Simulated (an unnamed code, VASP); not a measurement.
This is a calculation of Rh for VASP 6.6.1.

POSCAR

```
Rh
1.0
    0.0000000000      1.8978500000      1.8978500000
    1.8978500000      0.0000000000      1.8978500000
    1.8978500000      1.8978500000      0.0000000000
Rh
1
Direct
    0.0000000000      0.0000000000      0.0000000000
```

File INCAR.step1:

```
SYSTEM = Rh
PREC = Accurate ; ENCUT = 450
EDIFF = 1E-5 ; ISMEAR = -1
SIGMA = 0.05 ; LREAL = .FALSE.
LASPH = .TRUE. ; NELM = 300
ALGO = All ; ISIF = 2
LWAVE = .TRUE. ; LCHARG = .FALSE.
GGA = PE ; NBANDS = 14
GGA_COMPAT = .FALSE. ; ISEARCH = 1
KPAR = 4
```

File INCAR.step2:

```
SYSTEM = Rh
PREC = Accurate ; ENCUT = 450
EDIFF = 1E-6 ; ISMEAR = -1
SIGMA = 0.05 ; LREAL = .FALSE.
LASPH = .TRUE. ; NELM = 300
ALGO = All ; ISIF = 2
LWAVE = .FALSE. ; LCHARG = .FALSE.
GGA = PE ; LHFCALC = .TRUE.
AEXX = 1.0 ; ALDAC = 0.0
AGGAC = 0.0 ; PRECFOCK = Normal
ISTART = 1 ; NBANDS = 14
GGA_COMPAT = .FALSE. ; ISEARCH = 1
KPAR = 4
```

The input KPOINTS:

```
Automatic mesh
0
G
  6 6 6
  0 0 0
```

Potentials or basis: VASP PAW PBE potentials, release 64 (Rh_pv).

Command:

```sh
$ cat potpaw_PBE.64/Rh_pv/POTCAR > POTCAR
$ cp INCAR.step1 INCAR
$ mpirun -np 4 vasp_std > vasp.out
$ cp INCAR.step2 INCAR
$ mpirun -np 4 vasp_std > vasp.out
```

Problem. Set up the same calculation for the unnamed code. Potentials there: unnamed-code PAW.

Solution. As run (the cutoff follows the program's own potentials):

input.yaml

```yaml
crystal:
  lattice:
    - [0.0, 1.89785, 1.89785]
    - [1.89785, 0.0, 1.89785]
    - [1.89785, 1.89785, 0.0]
  atoms:
    - { symbol: Rh, position: [0.0, 0.0, 0.0] }
hamiltonian:
  xc: hf
  pseudopotentials: { kind: paw }
kpoints:
  mp_grid: { grid: [6, 6, 6] }
scf:
  occupations: { method: fermi_dirac, width: 0.05 }
output:
  forces: true
  stress: true
  eigenvalues: true
```

Potentials or basis: unnamed-code PAW.

Run with:

```console
$ dft run input.yaml --threads 2 --pin off --max-ram 5632MiB --backend cpu --events-out ev --progress --plain --runs-dir out
```

Both were run:

|  | VASP | unnamed code | unnamed code less VASP |
| --- | --- | --- | --- |
| gap on the k mesh at the Fermi level (eV) | none | none | - |
| pressure (GPa) | 5.3 | 3.2 | -2.13 |

VASP's potentials were made for PBE, not for HF. A gap of «none» marks a metal or a gap that the smearing closes. The functional is the same, so the differences come from potentials, cutoffs and numerics. VASP's potentials hold 15 valence electrons a cell and the unnamed code's 17, so a difference there can come from the potentials and not from the codes.

The k mesh is coarse, so the values compare programs but aren't converged.

Cost of the runs:

- unnamed code: 8.3 s of wall time on 2 threads of an Intel Xeon Platinum 8488C (Sapphire Rapids), started by `dft run input.yaml --threads 2 --pin off --max-ram 5632MiB --backend cpu --events-out ev --progress --plain --runs-dir out`.

Each run was timed once on a host shared with other jobs, which can slow it. A run may also have computed things that aren't shown. The unnamed code was a development build. These times show the scale of the cost.
